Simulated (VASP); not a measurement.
# TaRu (P4/mmm) in VASP: electric field gradients with LDA

Aim: the electric field gradients of TaRu with LDA.

Everything below comes from runs of VASP 6.6.1. Logs are shortened: lines on timing, memory, paths and dates and some standing lists are left out, and cuts for length are marked.

### 1 The cell of the first run

Symmetry: P4/mmm, No. 123, tetragonal system. Conventional cell: a = 3.006 Å, b = 3.006 Å, c = 3.362 Å, α = 90.00°, β = 90.00°, γ = 90.00°. Within 3.6 Å of Ta (site symmetry 4/mmm) lie 8 Ru at 2.71 Å and 6 Ta at 3.01 to 3.36 Å. Ru (site symmetry 4/mmm) has 8 Ta at 2.71 Å and 6 Ru at 3.01 to 3.36 Å within 3.6 Å.

### 2 Electric field gradients, LDA

INCAR

```
SYSTEM = TaRu
ALGO = Normal
EDIFF = 1E-8
ENCUT = 420
GGA = CA
GGA_COMPAT = .FALSE.
ISIF = 2
ISMEAR = -1
LASPH = .TRUE.
LCHARG = .FALSE.
LEFG = .TRUE.
LREAL = .FALSE.
LWAVE = .FALSE.
NBANDS = 22
NELM = 120
PREC = Accurate
SIGMA = 0.15
```

KPOINTS

```
k-points
0
G
  14 14 12
  0 0 0
```

POSCAR

```
TaRu
1.0
    3.0060130845      0.0000000000      0.0000000000
    0.0000000000      3.0060130845      0.0000000000
    0.0000000000      0.0000000000      3.3616253964
Ta Ru
1 1
Direct
    0.5000000000      0.5000000000      0.5000000000
    0.0000000000      0.0000000000      0.0000000000
```

Potentials or basis: VASP PAW LDA potentials, release 64 (Ta_sv_GW, Ru_sv).

The run is started by

```
$ cat potpaw_LDA.64/Ta_sv_GW/POTCAR potpaw_LDA.64/Ru_sv/POTCAR > POTCAR
$ mpirun -np 1 vasp_std > vasp.out
```

OUTCAR:

```text
SYSTEM = TaRu
   EDIFF = 1E-8
   ENCUT = 420
   GGA = CA
   ISIF = 2
   ISMEAR = -1
   LASPH = .TRUE.
   LREAL = .FALSE.
   NELM = 120
   PREC = Accurate

 ion  position               nearest neighbor table
   1  0.500  0.500  0.500-   2 2.71   2 2.71   2 2.71   2 2.71   2 2.71   2 2.71   2 2.71   2 2.71

   2  0.000  0.000  0.000-   1 2.71   1 2.71   1 2.71   1 2.71   1 2.71   1 2.71   1 2.71   1 2.71

  LATTYP: Found a simple tetragonal cell.
 ALAT       =     3.0060130845
 C/A-ratio  =     1.1183003207

  Lattice vectors:

 A1 = (   3.0060130845,   0.0000000000,   0.0000000000)
 A2 = (   0.0000000000,   3.0060130845,   0.0000000000)
 A3 = (   0.0000000000,   0.0000000000,   3.3616253964)

Analysis of symmetry for initial positions (statically):
=====================================================================
 Subroutine PRICEL returns:
 Original cell was already a primitive cell.

 Routine SETGRP: Setting up the symmetry group for a
 simple tetragonal supercell.

 Subroutine GETGRP returns: Found 16 space group operations
 (whereof 16 operations were pure point group operations)
 out of a pool of 16 trial point group operations.

The static configuration has the point symmetry D_4h.

Analysis of symmetry for dynamics (positions and initial velocities):
=====================================================================
 Subroutine PRICEL returns:
 Original cell was already a primitive cell.

 Routine SETGRP: Setting up the symmetry group for a
 simple tetragonal supercell.

 Subroutine GETGRP returns: Found 16 space group operations
 (whereof 16 operations were pure point group operations)
 out of a pool of 16 trial point group operations.

The dynamic configuration has the point symmetry D_4h.

 Subroutine INISYM returns: Found 16 space group operations
 (whereof 16 operations are pure point group operations),
 and found     1 'primitive' translations

----------------------------------------------------------------------------------------

                                     Primitive cell

  volume of cell :      30.3760

  direct lattice vectors                    reciprocal lattice vectors
     3.006013085  0.000000000  0.000000000     0.332666549  0.000000000  0.000000000
     0.000000000  3.006013085  0.000000000     0.000000000  0.332666549  0.000000000
     0.000000000  0.000000000  3.361625396     0.000000000  0.000000000  0.297475144

  length of vectors
     3.006013085  3.006013085  3.361625396     0.332666549  0.332666549  0.297475144

  position of ions in fractional coordinates (direct lattice)
     0.500000000  0.500000000  0.500000000
     0.000000000  0.000000000  0.000000000

  ion indices of the primitive-cell ions
   primitive index   ion index
                 1           1
                 2           2

----------------------------------------------------------------------------------------

 KPOINTS: k-points

Automatic generation of k-mesh.
 Grid dimensions read from file:
 generate k-points for:   14   14   12

 Generating k-lattice:

  Cartesian coordinates                     Fractional coordinates (reciprocal lattice)
     0.023761896  0.000000000  0.000000000     0.071428571  0.000000000  0.000000000
     0.000000000  0.023761896  0.000000000     0.000000000  0.071428571  0.000000000
     0.000000000  0.000000000  0.024789595     0.000000000  0.000000000  0.083333333

  Length of vectors
     0.023761896  0.023761896  0.024789595

  Shift w.r.t. Gamma in fractional coordinates (k-lattice)
     0.000000000  0.000000000  0.000000000

 Subroutine IBZKPT returns following result:
 ===========================================

 Found    252 irreducible k-points:

 Following reciprocal coordinates:
            Coordinates               Weight
  0.000000  0.000000  0.000000      1.000000
  0.071429  0.000000  0.000000      4.000000
  0.142857  0.000000  0.000000      4.000000
  0.214286  0.000000  0.000000      4.000000
  0.285714  0.000000  0.000000      4.000000
  0.357143  0.000000  0.000000      4.000000
[... 16 lines left out ...]
  0.285714  0.214286  0.000000      8.000000
  0.357143  0.214286  0.000000      8.000000
 [... further k-points ...]
   k-points           NKPTS =    252   k-points in BZ     NKDIM =    252   number of bands    NBANDS=     22
   number of dos      NEDOS =    301   number of ions     NIONS =      2
   total plane-waves  NPLWV =   9600
   dimension x,y,z NGX =    20 NGY =   20 NGZ =   24
   dimension x,y,z NGXF=    40 NGYF=   40 NGZF=   48
   ions per type =               1   1
   NGX,Y,Z   is equivalent  to a cutoff of  11.06, 11.06, 11.87 a.u.
   NGXF,Y,Z  is equivalent  to a cutoff of  22.12, 22.12, 23.74 a.u.
 SYSTEM =  TaRu
   PREC   = accura    normal or accurate (medium, high low for compatibility)
   ISTART =      0    job   : 0-new  1-cont  2-samecut
   ICHARG =      2    charge: 1-file 2-atom 10-const
   ISPIN  =      1    spin polarized calculation?
   LNONCOLLINEAR =      F non collinear calculations
   LSORBIT =      F    spin-orbit coupling
   LASPH  =      T    aspherical Exc in radial PAW
   ENCUT  =  420.0 eV  30.87 Ry    5.56 a.u.   5.02  5.02  5.62*2*pi/ulx,y,z
   NELM   =    120;   NELMIN=  2; NELMDL= -5     # of ELM steps
   EDIFF  = 0.1E-07   stopping-criterion for ELM
   LREAL  =      F    real-space projection
   EDIFFG = 0.1E-06   stopping-criterion for IOM
   NSW    =      0    number of steps for IOM
   IBRION =     -1    ionic relax: 0-MD 1-quasi-New 2-CG
   NFREE  =      0    steps in history (QN), initial steepest desc. (CG)
   ISIF   =      2    stress and relaxation
   ISYM   =      2    0-nonsym 1-usesym 2-fastsym
   POTIM  = 0.5000    time-step for ionic-motion
   TEBEG  =    0.0;   TEEND  =   0.0 temperature during run
   PSTRESS=    0.0 pullay stress
   NELECT =      29.0000    total number of electrons
   NUPDOWN=      -1.0000    fix difference up-down
   EMIN   =  10.00;   EMAX   =-10.00  energy-range for DOS
   EFERMI =   0.00;   METHOD = LEGACY
   ISMEAR =    -1;   SIGMA  =   0.15  broadening in eV -4-tet -1-fermi 0-gaus
   EFERMI_NEDOS =   21; number of points for ismear=-14 and -15
   IALGO  =     38    algorithm
   IMIX   =      4    mixing-type and parameters
     AMIX     =   0.40;   BMIX     =  1.00
     AMIX_MAG =   1.60;   BMIX_MAG =  1.00
  volume/ion in A,a.u.               =      15.19       102.49
  Fermi-wavevector in a.u.,A,eV,Ry     =   1.611995  3.046230 35.355138  2.598529
  Thomas-Fermi vector in A             =   2.707296
   LORBIT       =      0    0 simple, 1 ext, 2 COOP (PROOUT), +10 PAW based schemes
   GGA     = CA    functional components
   LHFCALC =     F    Hartree Fock is set to
   AEXX    =    0.0000 exact exchange contribution
   IVDW    =     0    specifies the selected vdW correction
   LEPSILON=     F    determine dielectric tensor
   LRPA    =     F    only Hartree local field effects (RPA)
 non-spin polarized calculation
  energy-cutoff  :      420.00
  volume of cell :       30.38
 maximum number of plane-waves:       612
   NGX = 11   NGY = 11   NGZ = 11

 number of electron      28.9999990 magnetization

 Free energy of the ion-electron system (eV)
  ---------------------------------------------------
  ext. energy  EPLUGINS =         0.00000000
  ---------------------------------------------------
  free energy    TOTEN  =       -26.63621488 eV

  energy without entropy =      -26.50009313  energy(sigma->0) =      -26.56815400

 E-fermi :  13.5604     XC(G=0): -14.0422

 val. band max:       13.5574318131   @ k =   0.4286   0.0000   0.2500
 cond. band min:      13.5674245432   @ k =   0.3571   0.0714   0.3333
 fundamental gap:      0.0099927301
 Fermi energy:        13.5603984853

 k-point     1 :       0.0000    0.0000    0.0000
  band No.  band energies     occupation
      1     -58.9673      2.00000
      2     -54.3308      2.00000
      3     -29.2281      2.00000
      4     -29.1412      2.00000
      5     -29.1412      2.00000
      6     -20.9905      2.00000
[... 14 lines left out ...]
     21      23.3194      0.00000
     22      23.3194      0.00000

 k-point     2 :       0.0714    0.0000    0.0000
  band No.  band energies     occupation
      1     -58.9663      2.00000
      2     -54.3297      2.00000
      3     -29.2261      2.00000
      4     -29.1501      2.00000
      5     -29.1398      2.00000
      6     -20.9900      2.00000
[... 14 lines left out ...]
     21      22.8866      0.00000
     22      23.8200      0.00000

 k-point     3 :       0.1429    0.0000    0.0000
  band No.  band energies     occupation
      1     -58.9638      2.00000
      2     -54.3266      2.00000
      3     -29.2208      2.00000
      4     -29.1757      2.00000
      5     -29.1362      2.00000
      6     -20.9897      2.00000
[... 14 lines left out ...]
     21      22.7154      0.00000
     22      25.0317      0.00000

 k-point     4 :       0.2143    0.0000    0.0000
  band No.  band energies     occupation
      1     -58.9601      2.00000
      2     -54.3222      2.00000
      3     -29.2134      2.00000
      4     -29.2124      2.00000
      5     -29.1310      2.00000
      6     -21.0468      2.00000
[... 14 lines left out ...]
     21      24.3933      0.00000
     22      26.5877      0.00000

 k-point     5 :       0.2857    0.0000    0.0000
  band No.  band energies     occupation
      1     -58.9560      2.00000
      2     -54.3172      2.00000
      3     -29.2525      2.00000
      4     -29.2051      2.00000
      5     -29.1250      2.00000
      6     -21.1717      2.00000
[... 417 lines left out ...]
 k-point    22 :       0.2143    0.2143    0.0000
  band No.  band energies     occupation
      1     -58.9534      2.00000
      2     -54.3126      2.00000
      3     -29.2142      2.00000
      4     -29.2009      2.00000
      5     -29.1996      2.00000
      6     -21.0468      2.00000
[... 14 lines left out ...]
     21      24.1610      0.00000
     22      25.5791      0.00000

 k-point    23 :       0.2857    0.2143    0.0000
  band No.  band energies     occupation
      1     -58.9496      2.00000
      2     -54.3071      2.00000
      3     -29.2513      2.00000
      4     -29.2029      2.00000
      5     -29.1938      2.00000
      6     -21.1433      2.00000
[... 14 lines left out ...]
     21      24.8619      0.00000
     22      26.5839      0.00000

 k-point    24 :       0.3571    0.2143    0.0000
  band No.  band energies     occupation
      1     -58.9462      2.00000
      2     -54.3021      2.00000
      3     -29.2891      2.00000
      4     -29.2011      2.00000
      5     -29.1874      2.00000
      6     -21.2433      2.00000
[... 14 lines left out ...]
     21      25.6626      0.00000
     22      27.8306      0.00000

 [... further k-points ...]
[... 5 lines left out ...]
  --------------------------------------------------------------------------------------
  -------------------------------------------------------------------------------------
  Total       -0.1626607     -0.1626607     -0.1652734      0.0000000      0.0000000      0.0000000
  in kB       -8.5795058     -8.5795058     -8.7173109      0.0000000      0.0000000      0.0000000
  external PRESSURE =      -8.6254408 kB  Pullay stress =       0.0000000 kB

 VOLUME and BASIS-vectors are now :
 -----------------------------------------------------------------------------
  energy-cutoff  :      420.00
  volume of cell :       30.38
      direct lattice vectors                 reciprocal lattice vectors
     3.006013085  0.000000000  0.000000000     0.332666549  0.000000000  0.000000000
     0.000000000  3.006013085  0.000000000     0.000000000  0.332666549  0.000000000
     0.000000000  0.000000000  3.361625396     0.000000000  0.000000000  0.297475144

 POSITION                                       TOTAL-FORCE (eV/Angst)
 -----------------------------------------------------------------------------------
      1.50301      1.50301      1.68081         0.000000      0.000000      0.000000
      0.00000      0.00000      0.00000         0.000000      0.000000      0.000000
 -----------------------------------------------------------------------------------
    total drift:                                0.000000      0.000000      0.000000

  FREE ENERGIE OF THE ION-ELECTRON SYSTEM (eV)
  ---------------------------------------------------
  free  energy   TOTEN  =       -26.6362148759 eV

  energy  without entropy=      -26.5000931292  energy(sigma->0) =      -26.56815400

 Electric field gradients (V/A^2)
---------------------------------------------------------------------
 ion       V_xx      V_yy      V_zz      V_xy      V_xz      V_yz
---------------------------------------------------------------------
   1      -7.200    -7.200    14.400     0.000     0.000    -0.000
   2     -17.328   -17.328    34.656    -0.000    -0.000    -0.000
---------------------------------------------------------------------

 Electric field gradients after diagonalization (V/A^2)
 (convention: |V_zz| > |V_xx| > |V_yy|)
----------------------------------------------------------------------
 ion       V_xx      V_yy      V_zz     asymmetry (V_yy - V_xx)/ V_zz
----------------------------------------------------------------------
   1      -7.200    -7.200    14.400       0.000
   2     -17.328   -17.328    34.656       0.000
----------------------------------------------------------------------

           NMR quadrupolar parameters

 Cq : quadrupolar parameter    Cq=e*Q*V_zz/h
 eta: asymmetry parameters     (V_yy - V_xx)/ V_zz
 Q  : nuclear electric quadrupole moment in mb (millibarn)
----------------------------------------------------------------------
 ion       Cq(MHz)       eta       Q (mb)
----------------------------------------------------------------------
   1       0.035       0.000       1.000
   2       0.084       0.000       1.000
----------------------------------------------------------------------
```

Wall time 66 s (1 thread of Intel Xeon Platinum 8488C (Sapphire Rapids), shared host); peak memory 0.23 GiB.

What came out:

| Item | Value |
| --- | --- |
| Free energy | -26.6362 eV |
| Pressure | -0.9 GPa |
| Band gap on the k mesh | zero (an odd number of electrons rules out a gap without spin polarisation) |
| Largest electric field gradient by atom | Ta +14.4; Ru +34.7 V/Å² |

Levels at points of the mesh, in eV from the Fermi level:
```tsv
k point	band 12	band 13	band 14	band 15	band 16	band 17
(0.00, 0.00, 0.00)	-2.45	-2.45	-1.48	0.42	1.92	4.58
(0.50, 0.00, 0.00)	-2.66	-2.17	-2.00	-1.21	-0.75	0.50
(0.50, 0.50, 0.00)	-4.79	0.37	1.30	1.69	1.69	3.22
(0.00, 0.00, 0.50)	-2.68	-1.81	-1.81	-0.77	0.08	0.88
(0.50, 0.00, 0.50)	-3.55	-0.91	0.68	0.77	0.89	1.08
(0.50, 0.50, 0.50)	-3.35	-2.61	-2.61	-0.35	0.41	3.86
```

Electric field gradients, principal values (V/Å²):
| atom | least | middle | greatest (by size) |
| --- | --- | --- | --- |
| 1 Ta | -7.200 | -7.200 | 14.400 |
| 2 Ru | -17.328 | -17.328 | 34.656 |

Caveat: without QUAD_EFG the Cq values of the log hold for a quadrupole moment of 1 mb, not for the nuclei; spin-orbit coupling is left out, which moves the levels of the heavy elements.
